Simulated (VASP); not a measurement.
Wanted: the native input for a VASP 6.6.1 run.

```yaml
Task: single point
Functional: r2SCAN
Potentials_or_basis: VASP PAW PBE potentials, release 64 (Pt, Se)
Cutoff: 550 eV
k_mesh: 6 × 6 × 4
Occupations: fermi-dirac, width 0.02 eV
Spin: no spin polarisation
Dipole_correction: no
Further_INCAR_settings: ALGO = Normal; EDIFF = 1e-06; NBANDS = 18
```

The system is PtSe2.

```
Pt Se
1.0
     3.72865    0.00000    0.00000
    -1.86433    3.22911    0.00000
     0.00000    0.00000    5.27716
Pt Se
1 2
Direct
  0.00000 0.00000 0.00000
  0.33333 0.66667 0.24622
  0.66667 0.33333 0.75378
```

One way to write it, as run:

POSCAR

```
PtSe2
1.0
    3.7286503637      0.0000000000      0.0000000000
   -1.8643251819      3.2291059368      0.0000000000
    0.0000000000      0.0000000000      5.2771566385
Pt Se
1 2
Direct
    0.0000000000      0.0000000000      0.0000000000
    0.3333333333      0.6666666667      0.2462188963
    0.6666666667      0.3333333333      0.7537811037
```

INCAR.step1

```
SYSTEM = PtSe2
ALGO = Normal
EDIFF = 1E-5
ENCUT = 550
GGA = PE
GGA_COMPAT = .FALSE.
ISMEAR = -1
LASPH = .TRUE.
LCHARG = .FALSE.
LREAL = .FALSE.
LWAVE = .TRUE.
NBANDS = 18
NELM = 120
PREC = Accurate
SIGMA = 0.02
```

INCAR.step2

```
SYSTEM = PtSe2
ALGO = Normal
EDIFF = 1E-6
ENCUT = 550
GGA_COMPAT = .FALSE.
ISIF = 2
ISMEAR = -1
ISTART = 1
LASPH = .TRUE.
LCHARG = .FALSE.
LMIXTAU = .TRUE.
LREAL = .FALSE.
LWAVE = .FALSE.
METAGGA = R2SCAN
NBANDS = 18
NELM = 120
PREC = Accurate
SIGMA = 0.02
```

KPOINTS

```
k-points
0
G
  6 6 4
  0 0 0
```

Potentials or basis: VASP PAW PBE potentials, release 64 (Pt, Se).

The run is started by

```bash
$ cat potpaw_PBE.64/Pt/POTCAR potpaw_PBE.64/Se/POTCAR > POTCAR
$ cp INCAR.step1 INCAR
$ mpirun -np 1 vasp_std > vasp.out
$ cp INCAR.step2 INCAR
$ mpirun -np 1 vasp_std > vasp.out
```

Results of the run:

```yaml
Pressure: 1.4 GPa
Largest_force: 0.009 eV/Å
Band_gap_on_the_k_mesh: zero (bands 11 and 12 overlap by 0.02 eV)
```

Caveat: the PAW data sets were made with another functional, which shifts forces and pressure a little; spin-orbit coupling is left out, which moves the levels of the heavy elements.

Wall time 63 s on 1 thread of Intel Xeon 8481C (shared host), peak memory 0.21 GiB.
